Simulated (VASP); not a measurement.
# Rh: single point with PBEsol

Rh:

```
Rh
1.0
     0.00000    1.87303    1.87303
     1.87303    0.00000    1.87303
     1.87303    1.87303    0.00000
Rh
1
Direct
  0.00000 0.00000 0.00000
```

This cell differs from its parent crystal: strain -0.015 along x and y, -0.015 along z.

| Property | Result |
| --- | --- |
| Program | VASP 6.6.1 |
| Task | single point |
| Functional | PBEsol |
| Potentials or basis | VASP PAW PBE potentials, release 64 (Rh_pv) |
| Cutoff | 500 eV |
| k mesh | 22 × 22 × 22 |
| Occupations | gaussian, width 0.15 eV |
| Spin | no spin polarisation |

- Pressure: 8.6 GPa
- Band gap on the k mesh: zero (an odd number of electrons rules out a gap without spin polarisation)

Levels at points of the mesh, in eV from the Fermi level:
```csv
k point,band 5,band 6,band 7,band 8,band 9,band 10
"(0.00, 0.00, 0.00)",-3.32,-3.32,-3.32,-1.05,-1.05,15.89
"(0.50, 0.00, 0.00)",-3.40,-3.40,0.61,0.63,0.63,9.07
"(0.50, 0.50, 0.00)",-6.40,0.61,1.08,1.08,3.24,12.82
```

It took 50 s on 1 thread of Intel Xeon 8481C, with other jobs on the host, peak memory 0.16 GiB.

Caveat: the cell differs from its parent crystal (strain -0.015 along x and y, -0.015 along z); the cell stands under pressure; the PAW data sets were made with another functional, which shifts forces and pressure a little.
